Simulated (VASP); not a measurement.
# MgO2: single point with PBEsol

The system is MgO2.

```xyz
12
Lattice="4.8413 0.0000 0.0000 0.0000 4.8413 0.0000 0.0000 0.0000 4.8413" Properties=species:S:1:pos:R:3 pbc="T T T"
Mg    0.0000    2.4206    2.4206
Mg    2.4206    2.4206    0.0000
Mg    2.4206    0.0000    2.4206
Mg    0.0000    0.0000    0.0000
O     1.9932    0.4275    4.4138
O     0.4275    4.4138    1.9932
O     4.4138    1.9932    0.4275
O     2.8481    2.8481    2.8481
O     1.9932    1.9932    1.9932
O     0.4275    2.8481    4.4138
O     4.4138    0.4275    2.8481
O     2.8481    4.4138    0.4275
```

* Program: VASP 6.6.1
* Task: single point
* Functional: PBEsol
* Potentials or basis: VASP PAW PBE potentials, release 64 (Mg, O)
* Cutoff: 600 eV
* k mesh: 4 × 4 × 4
* Occupations: gaussian, width 0.02 eV
* Spin: no spin polarisation

```
Pressure               : -0.3 GPa
Largest force          : 0.212 eV/Å
Band gap on the k mesh : 3.94 eV (least direct gap 4.15 eV)
```

Forces in eV/Å, atoms in the order of the input:
```
Mg   0.000  0.000  0.000
Mg   0.000  0.000  0.000
Mg   0.000  0.000  0.000
Mg   0.000  0.000  0.000
O   -0.123  0.123 -0.123
O    0.123 -0.123 -0.123
O   -0.123 -0.123  0.123
O    0.123  0.123  0.123
O   -0.123 -0.123 -0.123
O    0.123  0.123 -0.123
O   -0.123  0.123  0.123
O    0.123 -0.123  0.123
```

Levels at points of the mesh, in eV from the valence-band top:
```csv
k point,band 24,band 25,band 26,band 27,band 28,band 29,band 30,band 31,band 32,band 33
"(0.00, 0.00, 0.00)",-0.50,-0.50,-0.50,0.00,0.00,4.64,4.64,4.64,4.66,6.26
"(0.50, 0.00, 0.00)",-0.88,-0.72,-0.72,-0.12,-0.12,4.02,4.02,4.51,4.51,8.60
"(0.50, 0.50, 0.00)",-0.69,-0.50,-0.50,-0.50,-0.50,4.26,4.26,4.26,4.26,9.32
"(0.50, 0.50, 0.50)",-0.75,-0.56,-0.56,-0.56,-0.56,4.58,4.58,4.58,4.58,9.15
```

Run time: 60 s on 1 thread of Intel(R) Xeon(R) Processor (Emerald Rapids), on a shared host, peak memory 0.25 GiB.

Caveat: the PAW data sets were made with another functional, which shifts forces and pressure a little. A k mesh can miss the band edges.
